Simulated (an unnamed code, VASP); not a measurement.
# Two plane-wave programs on TiO2

INCAR

```
ALGO = Normal
EDIFF = 1E-7
ENCUT = 520
GGA = PE
ISIF = 2
ISMEAR = 0
LASPH = True
LCHARG = False
LREAL = False
LWAVE = False
NBANDS = 33
NELM = 80
PREC = Accurate
SIGMA = 0.02
```

The input KPOINTS:

```
k-points
0
Gamma
  6 6 4
```

Contents of POSCAR:

```
TiO2
1.0
    2.7060340000     -2.7066550000      0.0000000000
    2.7060340000      2.7066550000      0.0000000000
   -2.6335310000      0.0000000000      4.7966370000
Ti O
2 4
Direct
    0.1341100000      0.8658900000      0.2500000000
    0.8658900000      0.1341100000      0.7500000000
    0.3312210000      0.0887550000      0.6671490000
    0.6687790000      0.9112450000      0.3328510000
    0.9112450000      0.6687790000      0.8328510000
    0.0887550000      0.3312210000      0.1671490000
```

Input for the unnamed code:

```yaml
crystal:
  lattice:
    - [2.706034, -2.706655, 0.0]
    - [2.706034, 2.706655, 0.0]
    - [-2.633531, 0.0, 4.796637]
  atoms:
    - { symbol: Ti, position: [0.13411, 0.86589, 0.25] }
    - { symbol: Ti, position: [0.86589, 0.13411, 0.75] }
    - { symbol: O, position: [0.331221, 0.088755, 0.667149] }
    - { symbol: O, position: [0.668779, 0.911245, 0.332851] }
    - { symbol: O, position: [0.911245, 0.668779, 0.832851] }
    - { symbol: O, position: [0.088755, 0.331221, 0.167149] }
basis:
  ecutwfc: 420
kpoints:
  mp_grid: { grid: [6, 6, 4] }
hamiltonian:
  xc: pbe
scf:
  occupations: { method: gaussian, width: 0.02 }
output:
  forces: true
  stress: true
  eigenvalues: true
```

Alike in both runs: task single point; functional PBE; k mesh 6 × 6 × 4; occupations gaussian, width 0.02 eV; no spin polarisation.

|  | VASP | unnamed code |
| --- | --- | --- |
| version | VASP 6.6.1 | unnamed code |
| potentials or method | VASP PAW PBE potentials, release 64 (Ti_sv, O) | scalar-relativistic, plane waves, PAW |
| plane-wave cutoff (eV) | 520 | 420 |
| valence electrons in the cell | 48 | 48 |

|  | VASP | unnamed code | unnamed code less VASP |
| --- | --- | --- | --- |
| gap on the k mesh at the Fermi level (eV) | 2.05 | 2.07 | +0.023 |
| least direct gap on the mesh (eV) | 2.38 | 2.40 | +0.021 |
| pressure (GPa) | -1.0 | -1.7 | -0.66 |
| traceless stress, the component that is largest in VASP (GPa) | 0.43 | 0.38 | -0.043 |
| rms of the force components (eV/Å) | 0.054 | 0.063 | +0.0088 |

Atom by atom the forces differ by 0.012 eV/Å (rms over components).

Cost of the runs:

- unnamed code: 2.2 s of wall time on 1 thread of an Intel Xeon 6975P-C (Granite Rapids), started by `dft run input.yaml --threads 1 --pin off --max-ram 2560MiB --backend cpu --events-out ev --progress --plain --runs-dir out`.

Each time is that of a single run on a host shared with other jobs, which can slow it. A run may also have computed things that aren't shown. The unnamed code was a development build.
